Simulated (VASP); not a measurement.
Here is a VASP 6.6.1 calculation.

Contents of INCAR:

```
SYSTEM = ZnClF
PREC = Accurate
ENCUT = 520
EDIFF = 1E-6
ISMEAR = -1
SIGMA = 0.02
LREAL = .FALSE.
LASPH = .TRUE.
NELM = 100
ALGO = Normal
ISIF = 2
LWAVE = .FALSE.
LCHARG = .TRUE.
LDIPOL = .TRUE.
IDIPOL = 3
DIPOL = 0.5 0.5 0.317
GGA = PS
LELF = .TRUE.
LVHAR = .TRUE.
LVACPOTAV = .TRUE.
NBANDS = 20
```

File KPOINTS:

```
regular mesh
0
G
  12 12 1
  0 0 0
```

File POSCAR:

```
ZnClF
1.0
    3.3374571829      0.0000000000      0.0000000000
   -1.6687285915      2.8903227045      0.0000000000
    0.0000000000      0.0000000000     28.3494234352
Zn F Cl
1 1 1
Direct
    0.0000000000      0.0000000000      0.3233334352
    0.3333333333      0.6666666667      0.3553881840
    0.6666666667      0.3333333333      0.2736787025
```

Potentials or basis: VASP PAW PBE potentials, release 64 (Zn, F, Cl).

Command:

```sh
$ cat potpaw_PBE.64/Zn/POTCAR potpaw_PBE.64/F/POTCAR potpaw_PBE.64/Cl/POTCAR > POTCAR
$ mpirun -np 1 vasp_std > vasp.out
```

(1) Estimate the band gap on the k mesh.

(2) Estimate the largest force.

## Answers

(1) 3.48 eV, direct.

(2) 0.039 eV/Å.

Caveat: the PAW data sets were made with another functional, which shifts forces and pressure a little.

Time and hardware: the PBEsol single point behind this (3 atoms in its input) took 3.4 min on one MPI rank of Intel Xeon Platinum 8259CL (Skylake/Cascade Lake). The host was shared, so the time is rough.
